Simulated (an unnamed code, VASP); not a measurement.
## BAs in VASP and in the unnamed code

```
CELL_PARAMETERS angstrom
2.12755 0.00000 0.00000
0.00000 3.17406 0.00000
0.00000 0.00000 4.95098
ATOMIC_POSITIONS crystal
B 0.00000 0.50000 0.00000
As 0.50000 0.50000 0.50000
```

Alike in both runs: task relaxation of cell and atoms; functional revPBE; dispersion D4; k mesh 12 × 8 × 6; occupations fermi-dirac, width 0.05 eV; no spin polarisation.

|  | VASP | unnamed code |
| --- | --- | --- |
| version | VASP 6.6.1 | unnamed code |
| potentials or method | VASP PAW PBE potentials, release 64 (B, As_d) | unnamed-code PAW |
| plane-wave cutoff (eV) | 560 | 420 |
| valence electrons in the cell | 18 | 18 |

The unnamed code gave:

| Quantity | Value |
| --- | --- |
| gap on the k mesh at the Fermi level, each at its own relaxed structure (eV) | none |
| relaxed volume (Å³/atom) | 13.96 |
| relaxed length of the cell vector where the two differ most in proportion (Å) | 4.266 |

Which values does VASP return?

gap on the k mesh at the Fermi level, each at its own relaxed structure (eV): none; relaxed volume (Å³/atom): 12.36; relaxed length of the cell vector where the two differ most in proportion (Å): 3.129.

VASP's potentials were made for PBE, not for revPBE. A gap of «none» marks a metal or a gap that the smearing closes. One of these differences is far larger than is usual between the two programs; its cause wasn't traced.

Noted on VASP's run: the volume moved by over 15 %. Noted on the unnamed code's run: the volume moved by over 15 %; the plane-wave basis is chosen anew once the cell has moved, so the energies of steps on either side of that aren't comparable.

Cost of the runs:

|  | VASP | unnamed code |
| --- | --- | --- |
| wall time | not given | 58 s |
| run on | 1 core | 2 threads |
| processor | Intel Xeon Platinum 8259CL (Skylake/Cascade Lake) | Arm Neoverse V1 |
| launch command | `mpirun -np 1 vasp_std > vasp.out` | `dft run input.yaml --threads 2 --pin off --max-ram 5632MiB --backend cpu --events-out ev --progress --plain --runs-dir out` |

Each run was timed once on a host shared with other jobs, which can slow it. The unnamed code's time covers its whole relaxation, of 25 steps. The unnamed code was a development build.
